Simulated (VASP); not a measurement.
Set up this calculation in VASP 6.6.1, as the native input.

| Quantity | Value |
| --- | --- |
| Task | single point |
| Functional | LDA |
| Potentials or basis | VASP PAW LDA potentials, release 64 (Si, Al) |
| Cutoff | 520 eV |
| k mesh | 2 × 2 × 2 |
| Occupations | gaussian, width 0.05 eV |
| Spin | collinear spin, zero start |
| Starting moments | [0.0, 0.0, 0.0, 0.0, 0.0, 0.0, 0.0, 0.0, 0.0, 0.0, 0.0, 0.0, 0.0, 0.0, 0.0, 0.0, 0.0] μB |
| Dipole correction | no |
| Further INCAR settings | LREAL = Auto; ALGO = Normal; EDIFF = 1e-07; NBANDS = 52 |

The structure of AlSi16 (a cell with a defect) lies in POSCAR:

```
AlSi16
1.0
    0.0000000000      5.4300000000      5.4300000000
    5.4300000000      0.0000000000      5.4300000000
    5.4300000000      5.4300000000      0.0000000000
Si Al
16 1
Direct
   -0.0401057090      0.0127230203      0.0136694291
    0.1218010129      0.1157930939      0.1165558932
    0.0048441068     -0.0292717311      0.5122345304
    0.1218099448      0.1157795580      0.6458893186
    0.0048463168      0.5114225599     -0.0283678637
    0.1218526703      0.6449952118      0.1165876611
    0.0048479742      0.5114258748      0.5121457643
    0.1716143646      0.6087933702      0.6097502762
    0.4936054328     -0.0005262431     -0.0008183241
    0.5880282689      0.1376196133      0.1373873849
    0.4935963168     -0.0005162063      0.5081574586
    0.6310762431      0.1168883978      0.6262314917
    0.4936320442      0.5083891344     -0.0007955801
    0.6310486188      0.6265151013      0.1166322284
    0.5454370166      0.4851545120      0.4849060773
    0.6310205341      0.6265091160      0.6262267956
    1.0063983425      0.3304406998      0.3315012891
```

One way to write it, as run:

INCAR

```
ALGO = Normal
EDIFF = 1E-7
ENCUT = 520
GGA = CA
ISIF = 2
ISMEAR = 0
ISPIN = 2
LASPH = True
LCHARG = True
LELF = True
LORBIT = 11
LREAL = Auto
LVHAR = True
LWAVE = False
MAGMOM = 0 0 0 0 0 0 0 0 0 0 0 0 0 0 0 0 0
NBANDS = 52
NELM = 150
PREC = Accurate
SIGMA = 0.05
```

KPOINTS

```
k-points
0
Gamma
  2 2 2
```

Potentials or basis: VASP PAW LDA potentials, release 64 (Si, Al).

Run with:

```console
$ cat potpaw_LDA.64/Si/POTCAR potpaw_LDA.64/Al/POTCAR > POTCAR
$ mpirun -np 1 vasp_std > vasp.out
```

Results of the run:

```json
{
 "Pressure": "1.9 GPa",
 "Largest force": "0.947 eV/Å",
 "Net moment": "0.00 μB per cell",
 "Valence electrons inside the program's atomic spheres": "Si 1.71, 1.69, 1.70, 1.73, 1.72 (each value once); Al 0.88"
}
```

Caveat: the k points lie up to 0.50 Å⁻¹ apart; no moment was typed at the start, so none could form.

Wall time 4.1 min on 1 thread of Intel(R) Xeon(R) 6975P-C (Granite Rapids), on a shared host, peak memory 0.48 GiB.
